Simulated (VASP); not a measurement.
# CsNbCl5 (P4/mmm) in VASP: further runs

CsNbCl5 is run at these levels: PBE; tasks: single point.

All numbers are computed with VASP 6.6.1; they aren't measurements. Logs are shortened: lines on timing, memory, paths and dates and some standing lists are left out, and cuts for length are marked.

### Step 1. The cell of the first run

It takes space group P4/mmm (No. 123, tetragonal). Conventional cell: a = 4.914 Å, b = 4.914 Å, c = 7.826 Å, α = 90.00°, β = 90.00°, γ = 90.00°. Cs (site symmetry 4/mmm) has 12 Cl at 3.42 to 3.47 Å and 2 Nb at 3.91 Å within 4.5 Å. Nb (site symmetry 4/mmm) has 8 Cl at 2.90 Å and 2 Cs at 3.91 Å within 4.0 Å. Within 3.8 Å of Cl (site symmetry 2mm) lie 2 Nb at 2.90 Å and 7 Cl at 3.08 to 3.47 Å and 2 Cs at 3.42 Å. Within 4.5 Å of Cl (site symmetry 4/mmm) lie 8 Cl at 3.42 Å and 4 Cs at 3.47 Å.

The cell was generated, and may not be a known phase.

### Step 2. Single point, PBE, collinear spin

The input, INCAR:

```
PREC = Accurate ; ENCUT = 520
EDIFF = 1E-7 ; ISMEAR = 0
SIGMA = 0.1 ; LREAL = F
LASPH = T ; NELM = 150
ALGO = Normal ; ISIF = 2
LWAVE = F ; LCHARG = T
ISPIN = 2 ; MAGMOM = 0 1.42 -0.03 -0.03 -0.03 -0.03 0.27
LORBIT = 11 ; LMAXMIX = 4
GGA = PE ; LELF = T
LVHAR = T ; NBANDS = 42
```

The input, KPOINTS:

```
regular mesh
0
Gamma
  4 4 2
```

The input, POSCAR:

```
CsNbCl5
1.0
    4.9139084800      0.0000000000      0.0000000000
    0.0000000000      4.9139084800      0.0000000000
    0.0000000000      0.0000000000      7.8263876100
Cs Nb Cl
1 1 5
Direct
    0.0000000000      0.0000000000      0.0000000000
    0.0000000000      0.0000000000      0.5000000000
    0.0000000000      0.5000000000      0.3035183000
    0.0000000000      0.5000000000      0.6964817000
    0.5000000000      0.0000000000      0.3035183000
    0.5000000000      0.0000000000      0.6964817000
    0.5000000000      0.5000000000      0.0000000000
```

Potentials or basis: VASP PAW PBE potentials, release 64 (Cs_sv, Nb_sv, Cl).

Command:

```
cat potpaw_PBE.64/Cs_sv/POTCAR potpaw_PBE.64/Nb_sv/POTCAR potpaw_PBE.64/Cl/POTCAR > POTCAR
mpirun -np 1 vasp_std > vasp.out
```

OUTCAR:

```text
PREC = Accurate
   ENCUT = 520
   EDIFF = 1E-7
   ISMEAR = 0
   LREAL = F
   LASPH = T
   NELM = 150
   ISIF = 2
   ISPIN = 2
   LORBIT = 11
   GGA = PE

 ion  position               nearest neighbor table
   1  0.000  0.000  0.000-
   2  0.000  0.000  0.500-
   3  0.000  0.500  0.304-
   4  0.000  0.500  0.696-
   5  0.500  0.000  0.304-
   6  0.500  0.000  0.696-
   7  0.500  0.500  0.000-

  LATTYP: Found a simple tetragonal cell.
 ALAT       =     4.9139084800
 C/A-ratio  =     1.5927011343

  Lattice vectors:

 A1 = (   4.9139084800,   0.0000000000,   0.0000000000)
 A2 = (   0.0000000000,   4.9139084800,   0.0000000000)
 A3 = (   0.0000000000,   0.0000000000,   7.8263876100)

Analysis of symmetry for initial positions (statically):
=====================================================================
 Subroutine PRICEL returns:
 Original cell was already a primitive cell.

 Routine SETGRP: Setting up the symmetry group for a
 simple tetragonal supercell.

 Subroutine GETGRP returns: Found 16 space group operations
 (whereof 16 operations were pure point group operations)
 out of a pool of 16 trial point group operations.

The static configuration has the point symmetry D_4h.

Analysis of symmetry for dynamics (positions and initial velocities):
=====================================================================
 Subroutine PRICEL returns:
 Original cell was already a primitive cell.

 Routine SETGRP: Setting up the symmetry group for a
 simple tetragonal supercell.

 Subroutine GETGRP returns: Found 16 space group operations
 (whereof 16 operations were pure point group operations)
 out of a pool of 16 trial point group operations.

The dynamic configuration has the point symmetry D_4h.

Analysis of structural, dynamic, and magnetic symmetry:
=====================================================================
 Subroutine PRICEL returns:
 Original cell was already a primitive cell.

 Routine SETGRP: Setting up the symmetry group for a
 simple tetragonal supercell.

 Subroutine GETGRP returns: Found 16 space group operations
 (whereof 16 operations were pure point group operations)
 out of a pool of 16 trial point group operations.

[... 128 lines left out ...]
 spin polarized calculation
 Gauss-broadening in eV      SIGMA  =   0.10
  energy-cutoff  :      520.00
  volume of cell :      188.98
 maximum number of plane-waves:      5108
 NGX is ok and might be reduce to    40

 number of electron      56.9999993 magnetization       0.9996835

 Free energy of the ion-electron system (eV)
  ---------------------------------------------------
  ext. energy  EPLUGINS =         0.00000000
  ---------------------------------------------------
  free energy    TOTEN  =       -25.73554123 eV

  energy without entropy =      -25.71447845  energy(sigma->0) =      -25.72500984

 E-fermi :   1.7638     XC(G=0):  -8.8609

 val. band max:        1.7456312650   @ k =   0.0000   0.0000   0.0000
 cond. band min:       1.8008333837   @ k =   0.2500   0.2500   0.0000
 fundamental gap:      0.0552021187
 Fermi energy:         1.7638445338

 spin component 1

 k-point     1 :       0.0000    0.0000    0.0000
  band No.  band energies     occupation
      1     -55.1151      1.00000
      2     -31.1018      1.00000
      3     -31.1018      1.00000
      4     -31.0571      1.00000
      5     -17.6804      1.00000
      6     -12.8677      1.00000
[... 505 lines left out ...]
     39      10.1643      0.00000
     40      10.3986      0.00000
 Fermi energy:         1.7638445338

 spin component 2

 k-point     1 :       0.0000    0.0000    0.0000
  band No.  band energies     occupation
      1     -54.1731      1.00000
      2     -30.0928      1.00000
      3     -30.0928      1.00000
      4     -29.8593      1.00000
      5     -17.6775      1.00000
      6     -12.9476      1.00000
[... 505 lines left out ...]
     39      10.2588      0.00000
     40      10.3935      0.00000
 [bands above 40 left out]

------------------------ aborting loop because EDIFF is reached ----------------------------------------

  FORCE on cell =-STRESS in cart. coord.  units (eV):
  Direction    XX          YY          ZZ          XY          YZ          ZX
  --------------------------------------------------------------------------------------
  -------------------------------------------------------------------------------------
  Total       -8.9164138     -8.9164138      2.1658255      0.0000000     -0.0000000     -0.0000000
  in kB      -75.5936507    -75.5936507     18.3619400      0.0000000     -0.0000000     -0.0000000
  external PRESSURE =     -44.2751204 kB  Pullay stress =       0.0000000 kB

 VOLUME and BASIS-vectors are now :
 -----------------------------------------------------------------------------
  energy-cutoff  :      520.00
  volume of cell :      188.98
      direct lattice vectors                 reciprocal lattice vectors
     4.913908480  0.000000000  0.000000000     0.203503994  0.000000000  0.000000000
     0.000000000  4.913908480  0.000000000     0.000000000  0.203503994  0.000000000
     0.000000000  0.000000000  7.826387610     0.000000000  0.000000000  0.127772869

 POSITION                                       TOTAL-FORCE (eV/Angst)
 -----------------------------------------------------------------------------------
      0.00000      0.00000      0.00000         0.000000      0.000000      0.000000
      0.00000      0.00000      3.91319         0.000000      0.000000      0.000000
      0.00000      2.45695      2.37545         0.000000      0.000000      1.013924
      0.00000      2.45695      5.45094        -0.000000      0.000000     -1.013924
      2.45695      0.00000      2.37545         0.000000      0.000000      1.013924
      2.45695      0.00000      5.45094         0.000000      0.000000     -1.013924
      2.45695      2.45695      0.00000         0.000000      0.000000      0.000000
 -----------------------------------------------------------------------------------
    total drift:                                0.000000      0.000000     -0.000000

  FREE ENERGIE OF THE ION-ELECTRON SYSTEM (eV)
  ---------------------------------------------------
  free  energy   TOTEN  =       -25.7355412251 eV

  energy  without entropy=      -25.7144784461  energy(sigma->0) =      -25.72500984

 total charge

# of ion       s       p       d       tot
------------------------------------------
    1        1.837   4.713   0.043   6.592
    2        2.089   5.935   2.135  10.158
    3        1.606   3.454   0.000   5.060
    4        1.606   3.454   0.000   5.060
    5        1.606   3.454   0.000   5.060
    6        1.606   3.454   0.000   5.060
    7        1.610   3.446   0.000   5.056
--------------------------------------------------
tot         11.960  27.911   2.177  42.048

 magnetization (x)

# of ion       s       p       d       tot
------------------------------------------
    1        0.001   0.002   0.002   0.004
    2        0.017   0.010   1.310   1.337
    3       -0.001  -0.074   0.000  -0.075
    4       -0.001  -0.074   0.000  -0.075
    5       -0.001  -0.074   0.000  -0.075
    6       -0.001  -0.074   0.000  -0.075
    7       -0.007  -0.309   0.000  -0.316
--------------------------------------------------
tot          0.007  -0.591   1.312   0.727
```

OSZICAR:

```text
N       E                     dE             d eps       ncg     rms          rms(c)
DAV:   1     0.451492370471E+03    0.45149E+03   -0.26432E+04  2024   0.121E+03
DAV:   2     0.841775549119E+01   -0.44307E+03   -0.42882E+03  2870   0.311E+02
[... 17 lines left out ...]
DAV:  20    -0.257355311075E+02    0.11685E-04   -0.48681E-05  2830   0.262E-02    0.450E-02
DAV:  21    -0.257355378390E+02   -0.67315E-05   -0.15253E-05  2322   0.141E-02    0.284E-02
DAV:  22    -0.257355327482E+02    0.50908E-05   -0.52723E-06  2148   0.856E-03    0.272E-02
DAV:  23    -0.257355400232E+02   -0.72749E-05   -0.25254E-05  2412   0.176E-02    0.561E-03
DAV:  24    -0.257355412420E+02   -0.12188E-05   -0.68598E-06  2354   0.808E-03    0.188E-03
DAV:  25    -0.257355412251E+02    0.16871E-07   -0.58981E-07  2434   0.289E-03
   1 F= -.25735541E+02 E0= -.25725010E+02  d E =-.210628E-01  mag=     0.9999
```

Run time: 10 min. Hardware: 1 thread of Intel Xeon 8481C, shared host; peak memory 0.45 GiB.

What came out:

- Free energy: -25.7355 eV
- Pressure: -4.4 GPa
- Largest force: 1.014 eV/Å
- Band gap on the k mesh: zero (filled and empty bands overlap)
- Net moment: 1.00 μB per cell
- Site moments: Cs +0.00; Nb +1.34; Cl -0.07, -0.32 (each value once) μB
- Valence electrons inside the program's atomic spheres: Cs 6.59; Nb 10.16; Cl 5.06

Forces on the atoms (eV/Å):
```
Cs   0.000  0.000  0.000
Nb   0.000  0.000  0.000
Cl   0.000  0.000  1.014
Cl   0.000  0.000 -1.014
Cl   0.000  0.000  1.014
Cl   0.000  0.000 -1.014
Cl   0.000  0.000  0.000
```

Levels at points of the mesh, in eV from the Fermi level:
Spin up:
| k point | band 25 | band 26 | band 27 | band 28 | band 29 | band 30 | band 31 | band 32 | band 33 | band 34 |
| --- | --- | --- | --- | --- | --- | --- | --- | --- | --- | --- |
| (0.00, 0.00, 0.00) | -1.07 | -0.74 | -0.58 | -0.41 | -0.41 | -0.02 | 1.20 | 1.60 | 1.60 | 3.27 |
| (0.50, 0.00, 0.00) | -1.18 | -1.03 | -0.92 | -0.68 | 0.13 | 0.18 | 0.71 | 1.32 | 1.62 | 4.63 |
| (0.50, 0.50, 0.00) | -0.78 | -0.63 | -0.48 | -0.48 | -0.03 | 0.12 | 0.52 | 0.52 | 1.42 | 5.03 |
| (0.00, 0.00, 0.50) | -1.30 | -0.76 | -0.58 | -0.31 | -0.31 | -0.21 | 1.29 | 1.71 | 1.71 | 3.85 |
| (0.50, 0.00, 0.50) | -1.41 | -0.66 | -0.57 | -0.26 | -0.07 | 0.06 | 0.78 | 1.31 | 1.71 | 4.82 |
| (0.50, 0.50, 0.50) | -0.67 | -0.64 | -0.63 | -0.40 | -0.40 | 0.54 | 0.71 | 0.71 | 1.44 | 5.21 |
Spin down:
| k point | band 24 | band 25 | band 26 | band 27 | band 28 | band 29 | band 30 | band 31 | band 32 | band 33 |
| --- | --- | --- | --- | --- | --- | --- | --- | --- | --- | --- |
| (0.00, 0.00, 0.00) | -1.31 | -1.17 | -0.58 | -0.57 | -0.57 | 0.95 | 1.10 | 1.88 | 2.19 | 2.19 |
| (0.50, 0.00, 0.00) | -1.75 | -1.27 | -1.02 | -0.93 | -0.47 | 0.91 | 1.33 | 1.45 | 2.20 | 2.21 |
| (0.50, 0.50, 0.00) | -0.98 | -0.72 | -0.71 | -0.64 | -0.64 | 1.14 | 1.14 | 1.18 | 1.51 | 1.98 |
| (0.00, 0.00, 0.50) | -1.54 | -1.39 | -1.15 | -0.46 | -0.46 | 0.95 | 1.40 | 1.96 | 2.30 | 2.30 |
| (0.50, 0.00, 0.50) | -1.92 | -1.43 | -0.75 | -0.71 | -0.40 | 1.14 | 1.38 | 1.41 | 2.17 | 2.29 |
| (0.50, 0.50, 0.50) | -1.03 | -0.97 | -0.72 | -0.46 | -0.46 | 1.27 | 1.27 | 1.35 | 1.63 | 2.00 |

Caveat: the k points lie up to 0.40 Å⁻¹ apart; spin-orbit coupling is left out, which moves the levels of the heavy elements; forces of over 1 eV/Å act on the atoms, so gaps and moduli don't describe the material at rest.

### Step 3. Single point, PBE, collinear spin

This run uses another cell than the first one, of 31.56 Å³/atom.

The input, INCAR:

```
ALGO     = Normal         # electronic algorithm
EDIFF    = 1E-7           # SCF threshold, eV
ENCUT    = 520            # plane-wave cutoff, eV
GGA      = PE             # functional
ISIF     = 2              # what is computed and relaxed
ISMEAR   = 0              # smearing method
ISPIN    = 2              # spin polarisation
LASPH    = T              # aspherical terms in the spheres
LCHARG   = F              # write CHGCAR
LMAXMIX  = 4              # l up to which the mixer works
LORBIT   = 11             # projections on sites
LREAL    = F              # projectors in reciprocal space
LWAVE    = F              # write WAVECAR
MAGMOM   = 0 0.91 -0.02 -0.02 -0.02 -0.02 0 # initial moments
NBANDS   = 42             # bands
NELM     = 150            # most SCF steps
PREC     = Accurate       # precision mode
SIGMA    = 0.1            # smearing width, eV
```

The input, KPOINTS:

```
k-points
0
Gamma
  4 4 2
```

The input, POSCAR:

```
CsNbCl5
1.0
    4.4284129444      0.0000000000      0.0000000000
    0.0000000000      4.4284129444      0.0000000000
    0.0000000000      0.0000000000     11.2659925460
Cs Nb Cl
1 1 5
Direct
    0.0000000000      0.0000000000      0.0000000000
    0.0000000000      0.0000000000      0.5000000000
    0.0000000000      0.5000000000      0.3710938711
    0.0000000000      0.5000000000      0.6289061289
    0.5000000000      0.0000000000      0.3710938711
    0.5000000000      0.0000000000      0.6289061289
    0.5000000000      0.5000000000      0.0000000000
```

Potentials or basis: VASP PAW PBE potentials, release 64 (Cs_sv, Nb_sv, Cl).

Command:

```
cat potpaw_PBE.64/Cs_sv/POTCAR potpaw_PBE.64/Nb_sv/POTCAR potpaw_PBE.64/Cl/POTCAR > POTCAR
mpirun -np 1 vasp_std > vasp.out
```

Run time: 5.8 min. Hardware: 1 thread of Intel Xeon 8481C, shared host; peak memory 0.5 GiB.

The run converged. Its results:

* Free energy: -28.1391 eV
* Pressure: -0.1 GPa
* Largest force: 0.013 eV/Å
* Net moment: 1.08 μB per cell
* Site moments: Cs +0.00; Nb +0.91; Cl -0.03, -0.00 (each value once) μB
* Valence electrons inside the program's atomic spheres: Cs 6.60; Nb 10.20; Cl 5.10, 5.16 (each value once)

Forces on the atoms (eV/Å):
```
Cs   0.000  0.000  0.000
Nb   0.000  0.000  0.000
Cl   0.000  0.000 -0.013
Cl   0.000  0.000  0.013
Cl   0.000  0.000 -0.013
Cl   0.000  0.000  0.013
Cl   0.000  0.000  0.000
```

Stress tensor (GPa, compression positive):
```
-0.11  0.00  0.00
 0.00 -0.11  0.00
 0.00  0.00  0.05
```

Levels at points of the mesh, in eV from the Fermi level:
Spin up:
```
           k point  band 25  band 26  band 27  band 28  band 29  band 30  band 31  band 32  band 33  band 34
(0.00, 0.00, 0.00)    -1.22    -0.64    -0.60    -0.42    -0.28    -0.28     2.15     2.69     2.69     4.34
(0.50, 0.00, 0.00)    -1.70    -1.38    -1.18    -0.80    -0.70     0.47     1.48     1.95     2.71     6.31
(0.50, 0.50, 0.00)    -0.67    -0.64    -0.45    -0.03    -0.03     0.40     1.26     1.26     2.23     5.81
(0.00, 0.00, 0.50)    -1.22    -0.69    -0.60    -0.39    -0.28    -0.28     2.15     2.69     2.69     4.92
(0.50, 0.00, 0.50)    -1.73    -1.35    -1.18    -0.82    -0.70     0.47     1.48     1.96     2.72     6.26
(0.50, 0.50, 0.50)    -0.68    -0.64    -0.45    -0.03    -0.03     0.41     1.26     1.26     2.23     6.01
```
Spin down:
```
           k point  band 25  band 26  band 27  band 28  band 29  band 30  band 31  band 32
(0.00, 0.00, 0.00)    -1.23    -0.64    -0.28    -0.28     0.12     1.17     2.66     2.99
(0.50, 0.00, 0.00)    -1.70    -1.38    -1.18    -0.80     0.69     1.07     1.84     2.71
(0.50, 0.50, 0.00)    -0.67    -0.48    -0.03    -0.03     0.95     1.02     1.61     1.61
(0.00, 0.00, 0.50)    -1.23    -0.67    -0.28    -0.28     0.12     1.17     2.66     2.99
(0.50, 0.00, 0.50)    -1.74    -1.35    -1.18    -0.82     0.70     1.07     1.84     2.73
(0.50, 0.50, 0.50)    -0.68    -0.48    -0.03    -0.03     0.95     1.03     1.61     1.61
```

Caveat: spin-orbit coupling is left out, which moves the levels of the heavy elements.

The gap in the log of VASP goes by the Fermi energy; the results here count the filled bands.